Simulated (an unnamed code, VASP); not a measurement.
Two plane-wave programs on TaO3

```xyz
4
Lattice="3.0284 0.0000 0.0000 -1.5142 2.6226 0.0000 0.0000 0.0000 19.2526" Properties=species:S:1:pos:R:3 pbc="T T T"
Ta    0.0000    0.0000    5.1263
O     0.0000    1.7484    6.2526
O     1.5142    0.8742    4.0000
O     2.0189    0.5828    8.1226
```

Alike in both runs: task single point; functional PBE; dispersion D3(BJ); k mesh 9 × 9 × 1; occupations gaussian, width 0.1 eV; collinear spin.

|  | VASP | unnamed code |
| --- | --- | --- |
| version | VASP 6.6.1 | unnamed code |
| potentials or method | VASP PAW PBE potentials, release 64 (Ta_pv, O), cutoff 520 eV | scalar-relativistic, plane waves, PAW |
| valence electrons in the cell | 29 | 31 |

|  | VASP | unnamed code | unnamed code less VASP |
| --- | --- | --- | --- |
| gap on the k mesh at the Fermi level (eV) | none | none | - |
| rms of the force components (eV/Å) | 0.449 | 0.478 | +0.0292 |
| net moment per atom (μB) | 0.44 | 0.44 | +0.001 |
| size of the moment on the site where the two differ most (μB) | 1.50 | 1.75 | +0.245 |

Site moments also hang on the region over which each program counts them. Atom by atom the forces differ by 0.042 eV/Å (rms over components). A gap of «none» marks a metal or a gap that the smearing closes. VASP's potentials hold 29 valence electrons a cell and the unnamed code's 31, so a difference there can come from the potentials and not from the codes.

Neither program's run includes spin-orbit coupling.

How long it took:

|  | VASP | unnamed code |
| --- | --- | --- |
| wall time | not given | 29 s |
| run on | 1 core | 1 thread |
| processor | virtual AMD Turin | Arm Neoverse V1 |
| launch command | `mpirun -np 1 vasp_std > vasp.out` | `dft run input.yaml --threads 1 --pin off --max-ram 3072MiB --backend cpu --events-out ev --progress --plain --runs-dir out` |

Each time is that of a single run on a host shared with other jobs, which can slow it. A run may also have computed things that aren't shown. The unnamed code was a development build.
